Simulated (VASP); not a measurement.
# Cs (R-3m) in VASP: a series of runs

The runs below take Cs through electric field gradients, with LDA, PBE.

All numbers are computed with VASP 6.6.1; they aren't measurements. Logs are shortened: lines on timing, memory, paths and dates and some standing lists are left out, and cuts for length are marked.

### Step 1. The cell of the first run

Symmetry: R-3m, No. 166, trigonal system. The conventional cell has a = 5.472 Å, b = 5.472 Å, c = 14.225 Å, α = 90.00°, β = 90.00°, γ = 120.00°.

### Step 2. Electric field gradients, LDA (equal xy, yz and zx shear strains of +4 %)

The input, INCAR:

```
SYSTEM = Cs
PREC = Accurate
ENCUT = 520
EDIFF = 1E-8
ISMEAR = -1
SIGMA = 0.08
LREAL = .FALSE.
LASPH = .TRUE.
NELM = 80
ALGO = Normal
ISIF = 2
LWAVE = .FALSE.
LCHARG = .FALSE.
GGA = CA
LEFG = .TRUE.
NBANDS = 10
```

The input, KPOINTS:

```
Automatic mesh
0
G
  8 8 8
  0 0 0
```

The input, POSCAR:

```
Cs
1.0
    0.1579334296      4.0273024548      4.0273024548
    4.0273024548      0.1579334296      4.0273024548
    4.0273024548      4.0273024548      0.1579334296
Cs
1
Direct
    0.0000000000      0.0000000000      0.0000000000
```

Potentials or basis: VASP PAW LDA potentials, release 64 (Cs_sv).

Command:

```
$ cat potpaw_LDA.64/Cs_sv/POTCAR > POTCAR
$ mpirun -np 1 vasp_std > vasp.out
```

OUTCAR:

```text
SYSTEM = Cs
   PREC = Accurate
   ENCUT = 520
   EDIFF = 1E-8
   ISMEAR = -1
   LREAL = .FALSE.
   LASPH = .TRUE.
   NELM = 80
   ISIF = 2
   GGA = CA

 ion  position               nearest neighbor table
   1  0.000  0.000  0.000-

  LATTYP: Found a trigonal (rhomboedric) cell.
 ALAT       =     5.6976550521
 COS(alpha) =     0.5388013830

  Lattice vectors:

 A1 = (   0.1579334296,   4.0273024548,   4.0273024548)
 A2 = (   4.0273024548,   0.1579334296,   4.0273024548)
 A3 = (   4.0273024548,   4.0273024548,   0.1579334296)

Analysis of symmetry for initial positions (statically):
=====================================================================
 Subroutine PRICEL returns:
 Original cell was already a primitive cell.

 Routine SETGRP: Setting up the symmetry group for a
 trigonal (rhombohedral) supercell.

 Subroutine GETGRP returns: Found 12 space group operations
 (whereof 12 operations were pure point group operations)
 out of a pool of 12 trial point group operations.

The static configuration has the point symmetry D_3d.

Analysis of symmetry for dynamics (positions and initial velocities):
=====================================================================
 Subroutine PRICEL returns:
 Original cell was already a primitive cell.

 Routine SETGRP: Setting up the symmetry group for a
 trigonal (rhombohedral) supercell.

 Subroutine GETGRP returns: Found 12 space group operations
 (whereof 12 operations were pure point group operations)
 out of a pool of 12 trial point group operations.

The dynamic configuration has the point symmetry D_3d.

 Subroutine INISYM returns: Found 12 space group operations
 (whereof 12 operations are pure point group operations),
 and found     1 'primitive' translations

----------------------------------------------------------------------------------------

                                     Primitive cell

  volume of cell :     122.9583

  direct lattice vectors                    reciprocal lattice vectors
     0.157933430  4.027302455  4.027302455    -0.131705035  0.126735034  0.126735034
     4.027302455  0.157933430  4.027302455     0.126735034 -0.131705035  0.126735034
     4.027302455  4.027302455  0.157933430     0.126735034  0.126735034 -0.131705035

  length of vectors
     5.697655052  5.697655052  5.697655052     0.222417972  0.222417972  0.222417972

  position of ions in fractional coordinates (direct lattice)
     0.000000000  0.000000000  0.000000000

  ion indices of the primitive-cell ions
   primitive index   ion index
                 1           1

----------------------------------------------------------------------------------------

 KPOINTS: Automatic mesh

Automatic generation of k-mesh.
 Grid dimensions read from file:
 generate k-points for:    8    8    8

 Generating k-lattice:

  Cartesian coordinates                     Fractional coordinates (reciprocal lattice)
    -0.016463129  0.015841879  0.015841879     0.125000000  0.000000000  0.000000000
     0.015841879 -0.016463129  0.015841879     0.000000000  0.125000000  0.000000000
     0.015841879  0.015841879 -0.016463129     0.000000000  0.000000000  0.125000000

  Length of vectors
     0.027802246  0.027802246  0.027802246

  Shift w.r.t. Gamma in fractional coordinates (k-lattice)
     0.000000000  0.000000000  0.000000000

 Subroutine IBZKPT returns following result:
 ===========================================

 Found     65 irreducible k-points:

 Following reciprocal coordinates:
            Coordinates               Weight
  0.000000  0.000000  0.000000      1.000000
  0.125000 -0.000000 -0.000000      6.000000
  0.250000 -0.000000 -0.000000      6.000000
  0.375000  0.000000  0.000000      6.000000
  0.500000 -0.000000 -0.000000      3.000000
  0.125000  0.125000 -0.000000      6.000000
[... 16 lines left out ...]
  0.250000  0.125000  0.125000      6.000000
  0.375000  0.125000  0.125000      6.000000
 [... further k-points ...]
   k-points           NKPTS =     65   k-points in BZ     NKDIM =     65   number of bands    NBANDS=     10
   number of dos      NEDOS =    301   number of ions     NIONS =      1
   total plane-waves  NPLWV =  74088
   dimension x,y,z NGX =    42 NGY =   42 NGZ =   42
   dimension x,y,z NGXF=    84 NGYF=   84 NGZF=   84
   ions per type =               1
   NGX,Y,Z   is equivalent  to a cutoff of  12.25, 12.25, 12.25 a.u.
   NGXF,Y,Z  is equivalent  to a cutoff of  24.51, 24.51, 24.51 a.u.
 SYSTEM =  Cs
   PREC   = accura    normal or accurate (medium, high low for compatibility)
   ISTART =      0    job   : 0-new  1-cont  2-samecut
   ICHARG =      2    charge: 1-file 2-atom 10-const
   ISPIN  =      1    spin polarized calculation?
   LNONCOLLINEAR =      F non collinear calculations
   LSORBIT =      F    spin-orbit coupling
   LASPH  =      T    aspherical Exc in radial PAW
   ENCUT  =  520.0 eV  38.22 Ry    6.18 a.u.  10.59 10.59 10.59*2*pi/ulx,y,z
   NELM   =     80;   NELMIN=  2; NELMDL= -5     # of ELM steps
   EDIFF  = 0.1E-07   stopping-criterion for ELM
   LREAL  =      F    real-space projection
   EDIFFG = 0.1E-06   stopping-criterion for IOM
   NSW    =      0    number of steps for IOM
   IBRION =     -1    ionic relax: 0-MD 1-quasi-New 2-CG
   NFREE  =      0    steps in history (QN), initial steepest desc. (CG)
   ISIF   =      2    stress and relaxation
   ISYM   =      2    0-nonsym 1-usesym 2-fastsym
   POTIM  = 0.5000    time-step for ionic-motion
   TEBEG  =    0.0;   TEEND  =   0.0 temperature during run
   PSTRESS=    0.0 pullay stress
   NELECT =       9.0000    total number of electrons
   NUPDOWN=      -1.0000    fix difference up-down
   EMIN   =  10.00;   EMAX   =-10.00  energy-range for DOS
   EFERMI =   0.00;   METHOD = LEGACY
   ISMEAR =    -1;   SIGMA  =   0.08  broadening in eV -4-tet -1-fermi 0-gaus
   EFERMI_NEDOS =   21; number of points for ismear=-14 and -15
   IALGO  =     38    algorithm
   IMIX   =      4    mixing-type and parameters
     AMIX     =   0.40;   BMIX     =  1.00
     AMIX_MAG =   1.60;   BMIX_MAG =  1.00
  volume/ion in A,a.u.               =     122.96       829.76
  Fermi-wavevector in a.u.,A,eV,Ry     =   0.684809  1.294102  6.380643  0.468964
  Thomas-Fermi vector in A             =   1.764570
   LORBIT       =      0    0 simple, 1 ext, 2 COOP (PROOUT), +10 PAW based schemes
   GGA     = CA    functional components
   LHFCALC =     F    Hartree Fock is set to
   AEXX    =    0.0000 exact exchange contribution
   IVDW    =     0    specifies the selected vdW correction
   LEPSILON=     F    determine dielectric tensor
   LRPA    =     F    only Hartree local field effects (RPA)
 non-spin polarized calculation
  energy-cutoff  :      520.00
  volume of cell :      122.96
 maximum number of plane-waves:      3327
   NGX = 21   NGY = 21   NGZ = 21

 number of electron       8.9999999 magnetization

 Free energy of the ion-electron system (eV)
  ---------------------------------------------------
  ext. energy  EPLUGINS =         0.00000000
  ---------------------------------------------------
  free energy    TOTEN  =        -0.96413636 eV

  energy without entropy =       -0.93580482  energy(sigma->0) =       -0.94997059

 E-fermi :   0.1170     XC(G=0):  -5.3718

 val. band max:        0.0876934856   @ k =  -0.2500   0.2500   0.1250
 cond. band min:       0.1267345502   @ k =   0.5000  -0.0000  -0.0000
 fundamental gap:      0.0390410646
 Fermi energy:         0.1170152492

 k-point     1 :       0.0000    0.0000    0.0000
  band No.  band energies     occupation
      1     -23.7346      2.00000
      2     -10.4878      2.00000
      3     -10.4753      2.00000
      4     -10.4753      2.00000
      5      -1.4863      2.00000
      6       2.2647      0.00000
      7       2.5758      0.00000
      8       2.5758      0.00000
      9       3.4974      0.00000
     10       3.4974      0.00000

 k-point     2 :       0.1250   -0.0000   -0.0000
  band No.  band energies     occupation
      1     -23.7338      2.00000
      2     -10.4951      2.00000
      3     -10.4877      2.00000
      4     -10.4784      2.00000
      5      -1.3284      2.00000
      6       2.2378      0.00000
      7       2.3929      0.00000
      8       2.6660      0.00000
      9       3.3432      0.00000
     10       3.3801      0.00000

 k-point     3 :       0.2500   -0.0000   -0.0000
  band No.  band energies     occupation
      1     -23.7321      2.00000
      2     -10.5368      2.00000
      3     -10.4930      2.00000
      4     -10.4858      2.00000
      5      -0.8884      1.99999
      6       1.7662      0.00000
      7       2.3919      0.00000
      8       2.7131      0.00000
      9       3.3137      0.00000
     10       3.4283      0.00000

 k-point     4 :       0.3750    0.0000    0.0000
  band No.  band energies     occupation
      1     -23.7303      2.00000
      2     -10.5785      2.00000
      3     -10.4973      2.00000
      4     -10.4931      2.00000
      5      -0.2827      1.98656
      6       1.2739      0.00000
      7       2.2556      0.00000
      8       2.5584      0.00000
      9       3.7237      0.00000
     10       3.9502      0.00000
[... 222 lines left out ...]
 k-point    22 :       0.1250    0.1250    0.1250
  band No.  band energies     occupation
      1     -23.7341      2.00000
      2     -10.5017      2.00000
      3     -10.4769      2.00000
      4     -10.4769      2.00000
      5      -1.3467      2.00000
      6       2.0428      0.00000
      7       2.6135      0.00000
      8       2.6135      0.00000
      9       3.4418      0.00000
     10       3.4418      0.00000

 k-point    23 :       0.2500    0.1250    0.1250
  band No.  band energies     occupation
      1     -23.7331      2.00000
      2     -10.5149      2.00000
      3     -10.4921      2.00000
      4     -10.4792      2.00000
      5      -1.1037      2.00000
      6       1.8850      0.00000
      7       2.4096      0.00000
      8       2.7832      0.00000
      9       3.1293      0.00000
     10       3.5761      0.00000

 k-point    24 :       0.3750    0.1250    0.1250
  band No.  band energies     occupation
      1     -23.7313      2.00000
      2     -10.5467      2.00000
      3     -10.5069      2.00000
      4     -10.4866      2.00000
      5      -0.6021      1.99975
      6       1.6028      0.00000
      7       2.0822      0.00000
      8       2.7900      0.00000
      9       3.2528      0.00000
     10       3.8503      0.00000

 [... further k-points ...]

------------------------ aborting loop because EDIFF is reached ----------------------------------------

  FORCE on cell =-STRESS in cart. coord.  units (eV):
  Direction    XX          YY          ZZ          XY          YZ          ZX
  --------------------------------------------------------------------------------------
  -------------------------------------------------------------------------------------
  Total       -0.3032561     -0.3032561     -0.3032561     -0.0263007     -0.0263007     -0.0263007
  in kB       -3.9515034     -3.9515034     -3.9515034     -0.3427046     -0.3427046     -0.3427046
  external PRESSURE =      -3.9515034 kB  Pullay stress =       0.0000000 kB

 VOLUME and BASIS-vectors are now :
 -----------------------------------------------------------------------------
  energy-cutoff  :      520.00
  volume of cell :      122.96
      direct lattice vectors                 reciprocal lattice vectors
     0.157933430  4.027302455  4.027302455    -0.131705035  0.126735034  0.126735034
     4.027302455  0.157933430  4.027302455     0.126735034 -0.131705035  0.126735034
     4.027302455  4.027302455  0.157933430     0.126735034  0.126735034 -0.131705035

 POSITION                                       TOTAL-FORCE (eV/Angst)
 -----------------------------------------------------------------------------------
      0.00000      0.00000      0.00000         0.000000      0.000000     -0.000000
 -----------------------------------------------------------------------------------
    total drift:                                0.000000     -0.000000     -0.000000

  FREE ENERGIE OF THE ION-ELECTRON SYSTEM (eV)
  ---------------------------------------------------
  free  energy   TOTEN  =        -0.9641363604 eV

  energy  without entropy=       -0.9358048218  energy(sigma->0) =       -0.94997059

 Electric field gradients (V/A^2)
---------------------------------------------------------------------
 ion       V_xx      V_yy      V_zz      V_xy      V_xz      V_yz
---------------------------------------------------------------------
   1       0.000    -0.000     0.000    -0.903    -0.903    -0.903
---------------------------------------------------------------------

 Electric field gradients after diagonalization (V/A^2)
 (convention: |V_zz| > |V_xx| > |V_yy|)
----------------------------------------------------------------------
 ion       V_xx      V_yy      V_zz     asymmetry (V_yy - V_xx)/ V_zz
----------------------------------------------------------------------
   1       0.903     0.903    -1.807       0.000
----------------------------------------------------------------------

           NMR quadrupolar parameters

 Cq : quadrupolar parameter    Cq=e*Q*V_zz/h
 eta: asymmetry parameters     (V_yy - V_xx)/ V_zz
 Q  : nuclear electric quadrupole moment in mb (millibarn)
----------------------------------------------------------------------
 ion       Cq(MHz)       eta       Q (mb)
----------------------------------------------------------------------
   1      -0.004       0.000       1.000
----------------------------------------------------------------------
```

Wall time 1.7 min (1 thread of Intel Xeon Platinum 8259CL at 2.50GHz (Skylake/Cascade Lake), shared host); peak memory 0.24 GiB.

What came out:

- Free energy: -0.9641 eV
- Pressure: -0.4 GPa
- Band gap on the k mesh: zero (an odd number of electrons rules out a gap without spin polarisation)
- Largest electric field gradient by atom: Cs -1.8 V/Å²

Electric field gradients, principal values (V/Å²):
```csv
atom,least,middle,greatest (by size)
1 Cs,0.903,0.903,-1.807
```

Caveat: the cell differs from its parent crystal (equal xy, yz and zx shear strains of +4 %); without QUAD_EFG the Cq values of the log hold for a quadrupole moment of 1 mb, not for the nuclei; spin-orbit coupling is left out, which moves the levels of the heavy elements.

(Continued in part 2 of 2.)

The gap in the log of VASP goes by the Fermi energy; the results here count the filled bands.